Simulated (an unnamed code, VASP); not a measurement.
## RbCd in VASP and in the unnamed code

```xyz
2
Lattice="4.2184 0.0000 0.0000 0.0000 4.2184 0.0000 0.0000 0.0000 4.2184" Properties=species:S:1:pos:R:3 pbc="T T T"
Rb    0.0000    0.0000    0.0000
Cd    2.1092    2.1092    2.1092
```

Alike in both runs: task single point; functional r2SCAN; k mesh 4 × 4 × 4; no spin polarisation.

|  | VASP | unnamed code |
| --- | --- | --- |
| version | VASP 6.6.1 | unnamed code |
| potentials or method | VASP PAW PBE potentials, release 64 (Rb_sv, Cd) | PAW plane waves |
| plane-wave cutoff (eV) | 550 | 500 |
| occupations | fermi-dirac, width 0.1 eV | fermi-dirac |
| valence electrons in the cell | 21 | 29 |

```csv
,VASP,unnamed code,unnamed code less VASP
gap on the k mesh at the Fermi level (eV),none,none,-
pressure (GPa),1.8,1.8,-0.01
```

VASP's potentials were made for PBE, not for r2SCAN. A gap of «none» marks a metal or a gap that the smearing closes. VASP's potentials hold 21 valence electrons a cell and the unnamed code's 29, so a difference there can come from the potentials and not from the codes.

The k mesh is coarse, so the values compare programs but aren't converged.

Run times:

- unnamed code: 1.9 s of wall time on 1 thread of an Intel Xeon Platinum 8488C (Sapphire Rapids), started by `dft run input.yaml --threads 1 --pin off --max-ram 2560MiB --backend cpu --events-out ev --progress --plain --runs-dir out`.

Each time is that of a single run on a host shared with other jobs, which can slow it. A run may also have computed things that aren't shown. The unnamed code was a development build.
